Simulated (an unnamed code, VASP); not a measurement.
**TiO2 in VASP and in the unnamed code**

```xyz
21
Lattice="3.7990 0.0000 0.0000 0.0000 3.7990 0.0000 0.0000 0.0000 30.3930" Properties=species:S:1:pos:R:3 pbc="T T T"
O     3.7983    0.9482    7.5000
O     1.8989    2.8479    8.3443
O     1.8973    0.9484    9.9248
O     3.7969    2.8480   10.7691
O     1.8974    2.8463   12.3496
O     3.7970    0.9470   13.1939
O     3.7954    2.8465   14.7744
O     1.8960    0.9471   15.6187
O     3.7955    0.9455   17.1991
O     1.8962    2.8451   18.0435
O     1.8945    0.9456   19.6239
O     3.7942    2.8452   20.4682
O     1.8947    2.8436   22.0487
O     3.7943    0.9442   22.8930
Ti    1.8989    0.9483    7.9222
Ti    1.8974    2.8479   10.3469
Ti    3.7970    2.8464   12.7717
Ti    3.7955    0.9470   15.1965
Ti    1.8961    0.9456   17.6213
Ti    1.8946    2.8452   20.0461
Ti    3.7942    2.8437   22.4709
```

Alike in both runs: task single point; functional PBE; k mesh 7 × 7 × 1; occupations gaussian, width 0.05 eV; no spin polarisation.

```csv
,VASP,unnamed code
version,VASP 6.6.1,unnamed code
potentials or method,"VASP PAW PBE potentials, release 64 (O, Ti_sv)","scalar-relativistic, plane waves, PAW"
plane-wave cutoff (eV),520,420
valence electrons in the cell,168,168
```

```tsv
	VASP	unnamed code	unnamed code less VASP
gap on the k mesh at the Fermi level (eV)	1.57	1.59	+0.025
least direct gap on the mesh (eV)	1.99	2.01	+0.022
rms of the force components (eV/Å)	0.282	0.290	+0.0080
```

The unnamed code's warnings: xc potential rough in thin density.

Run times:

|  | VASP | unnamed code |
| --- | --- | --- |
| wall time | not given | 47 s |
| run on | 1 core | 2 threads |
| processor | virtual AMD Turin | Intel Xeon 6975P-C (Granite Rapids) |
| launch command | `mpirun -np 1 vasp_std > vasp.out` | `dft run input.yaml --threads 2 --pin off --max-ram 5120MiB --backend cpu --events-out ev --progress --plain --runs-dir out` |

Each run was timed once on a host shared with other jobs, which can slow it. A run may also have computed things that aren't shown. The unnamed code was a development build.
